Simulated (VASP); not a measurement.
# ZrZnN (P-6m2) in VASP: relaxation of cell and atoms with PBE

Aim: the relaxation of cell and atoms of ZrZnN with PBE.

Program: VASP 6.6.1. These are calculated values, not measurements. Logs are shortened: lines on timing, memory, paths and dates and some standing lists are left out, and cuts for length are marked.

## 1. The cell of the first run

It takes space group P-6m2 (No. 187, hexagonal). The conventional cell has a = 3.565 Å, b = 3.565 Å, c = 3.560 Å, α = 90.00°, β = 90.00°, γ = 120.00°. Zr (site symmetry -6m2) has 3 N at 2.06 Å and 6 Zn at 2.72 Å within 2.8 Å. Zn (site symmetry -6m2) has 6 N at 2.72 Å and 6 Zr at 2.72 Å and 8 Zn at 3.56 Å within 3.6 Å. Within 2.8 Å of N (site symmetry -6m2) lie 3 Zr at 2.06 Å and 6 Zn at 2.72 Å.

The cell was generated, and may not be a known phase.

## 2. Relaxation of cell and atoms, PBE

Contents of INCAR:

```
SYSTEM = ZrZnN
PREC = Accurate
ENCUT = 1330
EDIFF = 1E-7
ISMEAR = 0
SIGMA = 0.1
LREAL = .FALSE.
LASPH = .TRUE.
NELM = 120
ALGO = Normal
ISIF = 3
LWAVE = .FALSE.
LCHARG = .FALSE.
GGA = PE
IBRION = 2
NSW = 90
EDIFFG = -0.04
GGA_COMPAT = .FALSE.
NELMIN = 4
```

Contents of KPOINTS:

```
Automatic mesh
0
G
  6 6 6
  0 0 0
```

Contents of POSCAR:

```
ZrZnN
1.0
    3.5645439100      0.0000000000      0.0000000000
   -1.7822719600      3.0869855800      0.0000000000
    0.0000000000      0.0000000000      3.5603747700
Zr Zn N
1 1 1
Direct
    0.0000000000      0.0000000000      0.5000000000
    0.3333333300      0.6666666700      0.0000000000
    0.6666666700      0.3333333300      0.5000000000
```

Potentials or basis: VASP PAW PBE potentials, release 64 (Zr_sv, Zn, N_h).

Started as:

```sh
cat potpaw_PBE.64/Zr_sv/POTCAR potpaw_PBE.64/Zn/POTCAR potpaw_PBE.64/N_h/POTCAR > POTCAR
mpirun -np 1 vasp_std > vasp.out
```

OUTCAR:

```text
SYSTEM = ZrZnN
   PREC = Accurate
   ENCUT = 1330
   EDIFF = 1E-7
   ISMEAR = 0
   LREAL = .FALSE.
   LASPH = .TRUE.
   NELM = 120
   ISIF = 3
   GGA = PE
   IBRION = 2
   NSW = 90
   EDIFFG = -0.04
   NELMIN = 4

 ion  position               nearest neighbor table
   1  0.000  0.000  0.500-   3 2.06   3 2.06   3 2.06   2 2.72   2 2.72   2 2.72   2 2.72   2 2.72
                             2 2.72
   2  0.333  0.667  0.000-   1 2.72   1 2.72   1 2.72   1 2.72   1 2.72   1 2.72
   3  0.667  0.333  0.500-   1 2.06   1 2.06   1 2.06

  LATTYP: Found a hexagonal cell.
 ALAT       =     3.5645439100
 C/A-ratio  =     0.9988303861

  Lattice vectors:

 A1 = (   3.5645439100,   0.0000000000,   0.0000000000)
 A2 = (  -1.7822719600,   3.0869855800,   0.0000000000)
 A3 = (   0.0000000000,   0.0000000000,   3.5603747700)

Analysis of symmetry for initial positions (statically):
=====================================================================
 Subroutine PRICEL returns:
 Original cell was already a primitive cell.

 Routine SETGRP: Setting up the symmetry group for a
 hexagonal supercell.

 Subroutine GETGRP returns: Found 12 space group operations
 (whereof 12 operations were pure point group operations)
 out of a pool of 24 trial point group operations.

The static configuration has the point symmetry D_3h.

Analysis of symmetry for dynamics (positions and initial velocities):
=====================================================================
 Subroutine PRICEL returns:
 Original cell was already a primitive cell.

 Routine SETGRP: Setting up the symmetry group for a
 hexagonal supercell.

 Subroutine GETGRP returns: Found 12 space group operations
 (whereof 12 operations were pure point group operations)
 out of a pool of 24 trial point group operations.

The dynamic configuration has the point symmetry D_3h.

 Subroutine INISYM returns: Found 12 space group operations
 (whereof 12 operations are pure point group operations),
 and found     1 'primitive' translations

----------------------------------------------------------------------------------------

                                     Primitive cell

  volume of cell :      39.1773

  direct lattice vectors                    reciprocal lattice vectors
     3.564543910  0.000000000  0.000000000     0.280540800  0.161970307  0.000000000
    -1.782271960  3.086985580  0.000000000     0.000000000  0.323940613  0.000000000
     0.000000000  0.000000000  3.560374770     0.000000000  0.000000000  0.280869309

  length of vectors
     3.564543910  3.564543913  3.560374770     0.323940613  0.323940613  0.280869309

  position of ions in fractional coordinates (direct lattice)
     0.000000000  0.000000000  0.500000000
     0.333333330  0.666666670  0.000000000
     0.666666670  0.333333330  0.500000000

  ion indices of the primitive-cell ions
   primitive index   ion index
                 1           1
                 2           2
                 3           3

----------------------------------------------------------------------------------------

 KPOINTS: Automatic mesh

Automatic generation of k-mesh.
 Grid dimensions read from file:
 generate k-points for:    6    6    6

 Generating k-lattice:

  Cartesian coordinates                     Fractional coordinates (reciprocal lattice)
     0.046756800  0.026995051  0.000000000     0.166666667  0.000000000  0.000000000
     0.000000000  0.053990102  0.000000000     0.000000000  0.166666667  0.000000000
     0.000000000  0.000000000  0.046811551     0.000000000  0.000000000  0.166666667

  Length of vectors
     0.053990102  0.053990102  0.046811551

  Shift w.r.t. Gamma in fractional coordinates (k-lattice)
     0.000000000  0.000000000  0.000000000

 Subroutine IBZKPT returns following result:
 ===========================================

 Found     28 irreducible k-points:

 Following reciprocal coordinates:
            Coordinates               Weight
  0.000000  0.000000  0.000000      1.000000
  0.166667  0.000000  0.000000      6.000000
  0.333333  0.000000  0.000000      6.000000
  0.500000 -0.000000  0.000000      3.000000
  0.166667  0.166667  0.000000      6.000000
  0.333333  0.166667  0.000000     12.000000
[... 16 lines left out ...]
  0.166667  0.000000  0.500000      6.000000
  0.333333  0.000000  0.500000      6.000000
 [... further k-points ...]
   k-points           NKPTS =     28   k-points in BZ     NKDIM =     28   number of bands    NBANDS=     18
   number of dos      NEDOS =    301   number of ions     NIONS =      3
   total plane-waves  NPLWV =  74088
   dimension x,y,z NGX =    42 NGY =   42 NGZ =   42
   dimension x,y,z NGXF=    84 NGYF=   84 NGZF=   84
   ions per type =               1   1   1
   NGX,Y,Z   is equivalent  to a cutoff of  19.59, 19.59, 19.61 a.u.
   NGXF,Y,Z  is equivalent  to a cutoff of  39.18, 39.18, 39.22 a.u.
 SYSTEM =  ZrZnN
   PREC   = accura    normal or accurate (medium, high low for compatibility)
   ISTART =      0    job   : 0-new  1-cont  2-samecut
   ICHARG =      2    charge: 1-file 2-atom 10-const
   ISPIN  =      1    spin polarized calculation?
   LNONCOLLINEAR =      F non collinear calculations
   LSORBIT =      F    spin-orbit coupling
   LASPH  =      T    aspherical Exc in radial PAW
   ENCUT  = 1330.0 eV  97.75 Ry    9.89 a.u.  10.60 10.60 10.59*2*pi/ulx,y,z
   NELM   =    120;   NELMIN=  4; NELMDL= -5     # of ELM steps
   EDIFF  = 0.1E-06   stopping-criterion for ELM
   LREAL  =      F    real-space projection
   EDIFFG = -.4E-01   stopping-criterion for IOM
   NSW    =     90    number of steps for IOM
   IBRION =      2    ionic relax: 0-MD 1-quasi-New 2-CG
   NFREE  =      1    steps in history (QN), initial steepest desc. (CG)
   ISIF   =      3    stress and relaxation
   ISYM   =      2    0-nonsym 1-usesym 2-fastsym
   POTIM  = 0.5000    time-step for ionic-motion
   TEBEG  =    0.0;   TEEND  =   0.0 temperature during run
   PSTRESS=    0.0 pullay stress
   NELECT =      29.0000    total number of electrons
   NUPDOWN=      -1.0000    fix difference up-down
   EMIN   =  10.00;   EMAX   =-10.00  energy-range for DOS
   EFERMI =   0.00;   METHOD = LEGACY
   ISMEAR =     0;   SIGMA  =   0.10  broadening in eV -4-tet -1-fermi 0-gaus
   EFERMI_NEDOS =   21; number of points for ismear=-14 and -15
   IALGO  =     38    algorithm
   IMIX   =      4    mixing-type and parameters
     AMIX     =   0.40;   BMIX     =  1.00
     AMIX_MAG =   1.60;   BMIX_MAG =  1.00
  volume/ion in A,a.u.               =      13.06        88.13
  Fermi-wavevector in a.u.,A,eV,Ry     =   1.480913  2.798519 29.838962  2.193102
  Thomas-Fermi vector in A             =   2.594888
   LORBIT       =      0    0 simple, 1 ext, 2 COOP (PROOUT), +10 PAW based schemes
   GGA     = PE    functional components
   LHFCALC =     F    Hartree Fock is set to
   AEXX    =    0.0000 exact exchange contribution
   IVDW    =     0    specifies the selected vdW correction
   LEPSILON=     F    determine dielectric tensor
   LRPA    =     F    only Hartree local field effects (RPA)
 conjugate gradient relaxation of ions
 non-spin polarized calculation
 Gauss-broadening in eV      SIGMA  =   0.10
  energy-cutoff  :     1330.00
  volume of cell :       39.18
 maximum number of plane-waves:      4366
   NGX = 21   NGY = 21   NGZ = 21

--------------------------------------- Ionic step        1  -------------------------------------------

 number of electron      29.0000001 magnetization

 Free energy of the ion-electron system (eV)
  ---------------------------------------------------
  ext. energy  EPLUGINS =         0.00000000
  ---------------------------------------------------
  free energy    TOTEN  =       -18.40510633 eV

  energy without entropy =      -18.39733334  energy(sigma->0) =      -18.40121984

------------------------ aborting loop because EDIFF is reached ----------------------------------------

  FORCE on cell =-STRESS in cart. coord.  units (eV):
  Direction    XX          YY          ZZ          XY          YZ          ZX
  --------------------------------------------------------------------------------------
  -------------------------------------------------------------------------------------
  Total        6.3532968      6.3532968      8.6149071     -0.0000000     -0.0000000      0.0000000
  in kB      259.8217133    259.8217135    352.3115607     -0.0000004     -0.0000000      0.0000000
  external PRESSURE =     290.6516625 kB  Pullay stress =       0.0000000 kB

 VOLUME and BASIS-vectors are now :
 -----------------------------------------------------------------------------
  energy-cutoff  :     1330.00
  volume of cell :       39.18
      direct lattice vectors                 reciprocal lattice vectors
     3.564543910  0.000000000  0.000000000     0.280540800  0.161970307  0.000000000
    -1.782271960  3.086985580  0.000000000     0.000000000  0.323940613  0.000000000
     0.000000000  0.000000000  3.560374770     0.000000000  0.000000000  0.280869309
[... 260 lines left out ...]
 POSITION                                       TOTAL-FORCE (eV/Angst)
 -----------------------------------------------------------------------------------
      0.00000      0.00000      2.38249        -0.000000      0.000000     -0.000000
     -0.00000      2.06474      4.76497        -0.000000      0.000000      0.000000
      1.78811      1.03237      2.38249         0.000000     -0.000000     -0.000000
 -----------------------------------------------------------------------------------
    total drift:                               -0.000012      0.000007      0.000000

  FREE ENERGIE OF THE ION-ELECTRON SYSTEM (eV)
  ---------------------------------------------------
  free  energy   TOTEN  =       -19.5428175788 eV

  energy  without entropy=      -19.5362549716  energy(sigma->0) =      -19.53953628

--------------------------------------- Ionic step        9  -------------------------------------------

 number of electron      28.9999994 magnetization

 Free energy of the ion-electron system (eV)
  ---------------------------------------------------
  ext. energy  EPLUGINS =         0.00000000
  ---------------------------------------------------
  free energy    TOTEN  =       -19.54336002 eV

  energy without entropy =      -19.53662981  energy(sigma->0) =      -19.53999491

 E-fermi :   5.5673     XC(G=0): -10.5063

 val. band max:        5.5518027228   @ k =   0.3333   0.1667   0.0000
 cond. band min:       5.6498990581   @ k =   0.1667   0.1667   0.3333
 fundamental gap:      0.0980963353
 Fermi energy:         5.5673055019

 k-point     1 :       0.0000    0.0000    0.0000
  band No.  band energies     occupation
      1     -43.7005      2.00000
      2     -21.8487      2.00000
      3     -21.6607      2.00000
      4     -21.6607      2.00000
      5      -9.1436      2.00000
      6      -1.7539      2.00000
[... 10 lines left out ...]
     17       7.9244      0.00000
     18       9.3974      0.00000
[... 463 lines left out ...]
 k-point    24 :       0.3333    0.0000    0.5000
  band No.  band energies     occupation
      1     -43.6759      2.00000
      2     -22.0380      2.00000
      3     -21.8222      2.00000
      4     -21.7385      2.00000
      5      -8.2787      2.00000
      6      -1.7118      2.00000
[... 10 lines left out ...]
     17       7.0575      0.00000
     18       8.5424      0.00000

 [... further k-points ...]

------------------------ aborting loop because EDIFF is reached ----------------------------------------

  FORCE on cell =-STRESS in cart. coord.  units (eV):
  Direction    XX          YY          ZZ          XY          YZ          ZX
  --------------------------------------------------------------------------------------
  -------------------------------------------------------------------------------------
  Total       -0.0156205     -0.0156205      0.0017484      0.0000000     -0.0000000      0.0000000
  in kB       -0.4751120     -0.4751120      0.0531797      0.0000000     -0.0000000      0.0000000
  external PRESSURE =      -0.2990148 kB  Pullay stress =       0.0000000 kB

 VOLUME and BASIS-vectors are now :
 -----------------------------------------------------------------------------
  energy-cutoff  :     1330.00
  volume of cell :       52.68
      direct lattice vectors                 reciprocal lattice vectors
     3.582493968  0.000000000  0.000000000     0.279135152  0.161158756 -0.000000000
    -1.791246989  3.102530786 -0.000000000    -0.000000000  0.322317511 -0.000000000
     0.000000000  0.000000000  4.739231452    -0.000000000  0.000000000  0.211004677

 POSITION                                       TOTAL-FORCE (eV/Angst)
 -----------------------------------------------------------------------------------
      3.58249      0.00000      2.36962        -0.000000      0.000000      0.000000
     -0.00000      2.06835     -0.00000        -0.000000      0.000000      0.000000
      1.79125      1.03418      2.36962         0.000000     -0.000000     -0.000000
 -----------------------------------------------------------------------------------
    total drift:                               -0.000012      0.000007     -0.000000

  FREE ENERGIE OF THE ION-ELECTRON SYSTEM (eV)
  ---------------------------------------------------
  free  energy   TOTEN  =       -19.5433600189 eV

  energy  without entropy=      -19.5366298108  energy(sigma->0) =      -19.53999491

 reached required accuracy - stopping structural energy minimisation
```

Run time: 5.5 min. Hardware: 1 thread of AMD EPYC 9R45 (Zen 5), shared host; peak memory 0.32 GiB.

Results:

```yaml
Free_energy: -19.5434 eV
Relaxed_volume: 17.56 Å³/atom
Relaxed_cell: a = 3.582 Å, b = 3.582 Å, c = 4.739 Å, α = 90.00°, β = 90.00°, γ = 120.00°
Space_group_after_relaxing_to_0.1_Å: P-6m2 (No. 187)
Energy_gained_by_relaxing: 379.4 meV/atom
Ionic_steps: 9
Pressure_after_relaxing: 0.0 GPa
Band_gap_on_the_k_mesh: zero (an odd number of electrons rules out a gap without spin polarisation)
```

Step by step:
| step | energy change (eV) | largest force (eV/Å) | pressure (GPa) | volume (Å³) |
| --- | --- | --- | --- | --- |
| 1 | 0.0000 | 0.0000 | 29.07 | 39.18 |
| 2 | -0.2957 | 0.0000 | -13.87 | 54.18 |
| 3 | -0.6146 | 0.0000 | -1.58 | 46.96 |
| 4 | -0.9192 | 0.0000 | -0.56 | 48.38 |
| 5 | -1.1095 | 0.0000 | 4.62 | 50.34 |
| 6 | -1.0992 | 0.0000 | -4.17 | 55.94 |
| 7 | -1.1377 | 0.0000 | 0.15 | 52.83 |
| 8 | -1.1377 | 0.0000 | 0.23 | 52.78 |
| 9 | -1.1383 | 0.0000 | -0.03 | 52.68 |

Final structure:
```xyz
3
Lattice="3.5825 0.0000 0.0000 -1.7912 3.1025 0.0000 0.0000 0.0000 4.7392" Properties=species:S:1:pos:R:3 pbc="T T T"
Zr    3.5825    0.0000    2.3696
Zn    0.0000    2.0684    0.0000
N     1.7912    1.0342    2.3696
```

Caveat: the volume moved by over 15 % at a fixed basis, so the end points are rough.

The gap in the log of VASP goes by the Fermi energy; the results here count the filled bands.